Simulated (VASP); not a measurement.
# CuPd (Pm-3m) in VASP: single point with LDA

Aim: the single point of CuPd with LDA.

Program: VASP 6.6.1. These are calculated values, not measurements. Logs are shortened: lines on timing, memory, paths and dates and some standing lists are left out, and cuts for length are marked.

## Step 1: The cell of the first run

Symmetry: Pm-3m, No. 221, cubic system. Conventional cell: a = 2.988 Å, b = 2.988 Å, c = 2.988 Å, α = 90.00°, β = 90.00°, γ = 90.00°. Cu (site symmetry m-3m) has 8 Pd at 2.59 Å and 6 Cu at 2.99 Å within 3.4 Å. Pd (site symmetry m-3m) has 8 Cu at 2.59 Å and 6 Pd at 2.99 Å within 3.4 Å.

## Step 2: Single point, LDA

Input file INCAR:

```
SYSTEM = CuPd
ALGO = Normal ; EDIFF = 1E-6
ENCUT = 600 ; GGA = CA
GGA_COMPAT = .False. ; ISIF = 2
ISMEAR = -1 ; LASPH = .True.
LCHARG = .True. ; LELF = .True.
LREAL = .False. ; LVHAR = .True.
LWAVE = .False. ; NBANDS = 18
NELM = 120 ; PREC = Accurate
SIGMA = 0.0272
```

Input file KPOINTS:

```
k-points
0
Gamma
  10 10 10
  0 0 0
```

Input file POSCAR:

```
CuPd
1.0
    2.9880000000      0.0000000000      0.0000000000
    0.0000000000      2.9880000000      0.0000000000
    0.0000000000      0.0000000000      2.9880000000
Cu Pd
1 1
Direct
    0.0000000000      0.0000000000      0.0000000000
    0.5000000000      0.5000000000      0.5000000000
```

Potentials or basis: VASP PAW LDA potentials, release 64 (Cu, Pd).

Launch:

```bash
cat potpaw_LDA.64/Cu/POTCAR potpaw_LDA.64/Pd/POTCAR > POTCAR
mpirun -np 1 vasp_std > vasp.out
```

OUTCAR:

```text
SYSTEM = CuPd
   EDIFF = 1E-6
   ENCUT = 600
   GGA = CA
   ISIF = 2
   ISMEAR = -1
   LASPH = .True.
   LREAL = .False.
   NELM = 120
   PREC = Accurate

 ion  position               nearest neighbor table
   1  0.000  0.000  0.000-   2 2.59   2 2.59   2 2.59   2 2.59   2 2.59   2 2.59   2 2.59   2 2.59

   2  0.500  0.500  0.500-   1 2.59   1 2.59   1 2.59   1 2.59   1 2.59   1 2.59   1 2.59   1 2.59

  LATTYP: Found a simple cubic cell.
 ALAT       =     2.9880000000

  Lattice vectors:

 A1 = (   2.9880000000,   0.0000000000,   0.0000000000)
 A2 = (   0.0000000000,   2.9880000000,   0.0000000000)
 A3 = (   0.0000000000,   0.0000000000,   2.9880000000)

Analysis of symmetry for initial positions (statically):
=====================================================================
 Subroutine PRICEL returns:
 Original cell was already a primitive cell.

 Routine SETGRP: Setting up the symmetry group for a
 simple cubic supercell.

 Subroutine GETGRP returns: Found 48 space group operations
 (whereof 48 operations were pure point group operations)
 out of a pool of 48 trial point group operations.

The static configuration has the point symmetry O_h .

Analysis of symmetry for dynamics (positions and initial velocities):
=====================================================================
 Subroutine PRICEL returns:
 Original cell was already a primitive cell.

 Routine SETGRP: Setting up the symmetry group for a
 simple cubic supercell.

 Subroutine GETGRP returns: Found 48 space group operations
 (whereof 48 operations were pure point group operations)
 out of a pool of 48 trial point group operations.

The dynamic configuration has the point symmetry O_h .

 Subroutine INISYM returns: Found 48 space group operations
 (whereof 48 operations are pure point group operations),
 and found     1 'primitive' translations

----------------------------------------------------------------------------------------

                                     Primitive cell

  volume of cell :      26.6773

  direct lattice vectors                    reciprocal lattice vectors
     2.988000000  0.000000000  0.000000000     0.334672021  0.000000000  0.000000000
     0.000000000  2.988000000  0.000000000     0.000000000  0.334672021  0.000000000
     0.000000000  0.000000000  2.988000000     0.000000000  0.000000000  0.334672021
[... 74 lines left out ...]
 SYSTEM =  CuPd
   PREC   = accura    normal or accurate (medium, high low for compatibility)
   ISTART =      0    job   : 0-new  1-cont  2-samecut
   ICHARG =      2    charge: 1-file 2-atom 10-const
   ISPIN  =      1    spin polarized calculation?
   LNONCOLLINEAR =      F non collinear calculations
   LSORBIT =      F    spin-orbit coupling
   LASPH  =      T    aspherical Exc in radial PAW
   ENCUT  =  600.0 eV  44.10 Ry    6.64 a.u.   5.97  5.97  5.97*2*pi/ulx,y,z
   NELM   =    120;   NELMIN=  2; NELMDL= -5     # of ELM steps
   EDIFF  = 0.1E-05   stopping-criterion for ELM
   LREAL  =      F    real-space projection
   EDIFFG = 0.1E-04   stopping-criterion for IOM
   NSW    =      0    number of steps for IOM
   IBRION =     -1    ionic relax: 0-MD 1-quasi-New 2-CG
   NFREE  =      0    steps in history (QN), initial steepest desc. (CG)
   ISIF   =      2    stress and relaxation
   ISYM   =      2    0-nonsym 1-usesym 2-fastsym
   POTIM  = 0.5000    time-step for ionic-motion
   TEBEG  =    0.0;   TEEND  =   0.0 temperature during run
   PSTRESS=    0.0 pullay stress
   NELECT =      21.0000    total number of electrons
   NUPDOWN=      -1.0000    fix difference up-down
   EMIN   =  10.00;   EMAX   =-10.00  energy-range for DOS
   EFERMI =   0.00;   METHOD = LEGACY
   ISMEAR =    -1;   SIGMA  =   0.03  broadening in eV -4-tet -1-fermi 0-gaus
   EFERMI_NEDOS =   21; number of points for ismear=-14 and -15
   IALGO  =     38    algorithm
   IMIX   =      4    mixing-type and parameters
     AMIX     =   0.40;   BMIX     =  1.00
     AMIX_MAG =   1.60;   BMIX_MAG =  1.00
  volume/ion in A,a.u.               =      13.34        90.01
  Fermi-wavevector in a.u.,A,eV,Ry     =   1.511590  2.856491 31.088010  2.284904
  Thomas-Fermi vector in A             =   2.621627
   LORBIT       =      0    0 simple, 1 ext, 2 COOP (PROOUT), +10 PAW based schemes
   GGA     = CA    functional components
   LHFCALC =     F    Hartree Fock is set to
   AEXX    =    0.0000 exact exchange contribution
   IVDW    =     0    specifies the selected vdW correction
   LEPSILON=     F    determine dielectric tensor
   LRPA    =     F    only Hartree local field effects (RPA)
 non-spin polarized calculation
  energy-cutoff  :      600.00
  volume of cell :       26.68
 maximum number of plane-waves:       912
 NGX is ok and might be reduce to    24

 number of electron      21.0000025 magnetization

 Free energy of the ion-electron system (eV)
  ---------------------------------------------------
  ext. energy  EPLUGINS =         0.00000000
  ---------------------------------------------------
  free energy    TOTEN  =       -11.38139337 eV

  energy without entropy =      -11.37908600  energy(sigma->0) =      -11.38023969

 E-fermi :   8.1318     XC(G=0): -13.2923

 val. band max:        8.1256925318   @ k =   0.4000   0.4000   0.0000
 cond. band min:       8.1424317955   @ k =   0.5000   0.5000   0.0000
 fundamental gap:      0.0167392637
 Fermi energy:         8.1318159338

 k-point     1 :       0.0000    0.0000    0.0000
  band No.  band energies     occupation
      1       0.3435      2.00000
      2       3.6194      2.00000
      3       3.6194      2.00000
      4       5.6758      2.00000
      5       5.6758      2.00000
      6       5.6758      2.00000
[... 481 lines left out ...]
      5       5.4875      2.00000
      6       6.1892      2.00000
[... 10 lines left out ...]
     17      26.2745      0.00000
     18      27.1914      0.00000

 [... further k-points ...]
[... 5 lines left out ...]
  --------------------------------------------------------------------------------------
  -------------------------------------------------------------------------------------
  Total       -1.6448058     -1.6448058     -1.6448058      0.0000000     -0.0000000      0.0000000
  in kB      -98.7832805    -98.7832805    -98.7832805      0.0000000     -0.0000000      0.0000000
  external PRESSURE =     -98.7832805 kB  Pullay stress =       0.0000000 kB

 VOLUME and BASIS-vectors are now :
 -----------------------------------------------------------------------------
  energy-cutoff  :      600.00
  volume of cell :       26.68
      direct lattice vectors                 reciprocal lattice vectors
     2.988000000  0.000000000  0.000000000     0.334672021  0.000000000  0.000000000
     0.000000000  2.988000000  0.000000000     0.000000000  0.334672021  0.000000000
     0.000000000  0.000000000  2.988000000     0.000000000  0.000000000  0.334672021

 POSITION                                       TOTAL-FORCE (eV/Angst)
 -----------------------------------------------------------------------------------
      0.00000      0.00000      0.00000         0.000000      0.000000      0.000000
      1.49400      1.49400      1.49400         0.000000      0.000000      0.000000
 -----------------------------------------------------------------------------------
    total drift:                                0.000000      0.000000     -0.000000

  FREE ENERGIE OF THE ION-ELECTRON SYSTEM (eV)
  ---------------------------------------------------
  free  energy   TOTEN  =       -11.3813933695 eV

  energy  without entropy=      -11.3790860010  energy(sigma->0) =      -11.38023969
```

OSZICAR:

```text
N       E                     dE             d eps       ncg     rms          rms(c)
DAV:   1     0.124428957121E+03    0.12443E+03   -0.11327E+04  2214   0.187E+03
DAV:   2    -0.742132221573E+01   -0.13185E+03   -0.12269E+03  2034   0.303E+02
DAV:   3    -0.127371181121E+02   -0.53158E+01   -0.51534E+01  2382   0.706E+01
DAV:   4    -0.128195859826E+02   -0.82468E-01   -0.82389E-01  2522   0.717E+00
DAV:   5    -0.128227199761E+02   -0.31340E-02   -0.31337E-02  2750   0.139E+00    0.128E+01
DAV:   6    -0.137850783689E+02   -0.96236E+00   -0.24289E+01  2142   0.166E+02    0.101E+01
DAV:   7    -0.114257335113E+02    0.23593E+01   -0.51066E+00  2576   0.892E+01    0.248E+00
DAV:   8    -0.113900703208E+02    0.35663E-01   -0.33668E-01  2674   0.965E+00    0.169E+00
DAV:   9    -0.113840762681E+02    0.59941E-02   -0.12492E-02  2784   0.240E+00    0.463E-01
DAV:  10    -0.113815828291E+02    0.24934E-02   -0.12660E-02  2220   0.510E+00    0.122E-01
DAV:  11    -0.113814699208E+02    0.11291E-03   -0.50560E-04  3056   0.555E-01    0.713E-02
DAV:  12    -0.113813972129E+02    0.72708E-04   -0.12940E-04  2434   0.484E-01    0.211E-02
DAV:  13    -0.113813934414E+02    0.37715E-05   -0.30048E-05  3080   0.193E-01    0.368E-03
DAV:  14    -0.113813933695E+02    0.71888E-07   -0.93148E-07  1218   0.305E-02
   1 F= -.11381393E+02 E0= -.11380240E+02  d E =-.230737E-02
```

It took 17 s on 1 thread of Intel Xeon 8481C, shared host; peak memory 0.15 GiB.

What came out:

```yaml
Free_energy: -11.3814 eV
Pressure: -9.9 GPa
Band_gap_on_the_k_mesh: zero (an odd number of electrons rules out a gap without spin polarisation)
```

Caveat: the cell stands under tension.
